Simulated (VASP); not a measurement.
Wanted: the native input for a VASP 6.6.1 run.

```
Task                   : single point
Functional             : PBE
Potentials or basis    : VASP PAW PBE potentials, release 64 (Si, C)
Cutoff                 : 600 eV
k mesh                 : 4 × 4 × 4
Occupations            : gaussian, width 0.2 eV
Spin                   : no spin polarisation
Dipole correction      : no
Further INCAR settings : ALGO = Normal; EDIFF = 1e-06; NBANDS = 23
```

The structure of Si6C lies in POSCAR:

```
Si6C
1.0
    0.0000000000      3.8744346364      3.8744346364
    3.8744346364      0.0000000000      3.8744346364
    3.8744346364      3.8744346364      0.0000000000
Si C
6 1
Direct
    0.2730559111      0.7269440889      0.7269440889
    0.7269440889      0.2730559111      0.2730559111
    0.7269440889      0.2730559111      0.7269440889
    0.2730559111      0.7269440889      0.2730559111
    0.7269440889      0.7269440889      0.2730559111
    0.2730559111      0.2730559111      0.7269440889
    0.0000000000      0.0000000000      0.0000000000
```

The cell was generated, and may not be a known phase.

The input as run:

INCAR

```
SYSTEM = Si6C
PREC = Accurate
ENCUT = 600
EDIFF = 1E-6
ISMEAR = 0
SIGMA = 0.2
LREAL = .False.
LASPH = .True.
NELM = 120
ALGO = Normal
ISIF = 2
LWAVE = .False.
LCHARG = .False.
GGA = PE
NBANDS = 23
GGA_COMPAT = .False.
```

KPOINTS

```
Automatic mesh
0
Gamma
  4 4 4
  0 0 0
```

Potentials or basis: VASP PAW PBE potentials, release 64 (Si, C).

Run with:

```sh
$ cat potpaw_PBE.64/Si/POTCAR potpaw_PBE.64/C/POTCAR > POTCAR
$ mpirun -np 1 vasp_std > vasp.out
```

It gave:

- Pressure: 0.2 GPa
- Largest force: 0.007 eV/Å
- Band gap on the k mesh: zero (bands 14 and 15 overlap by 0.75 eV)

Caveat: semilocal functionals underestimate gaps, and a narrow one can read as zero.

Wall time 50 s on 1 thread of Intel(R) Xeon(R) Processor (Emerald Rapids) (shared host), peak memory 0.3 GiB.
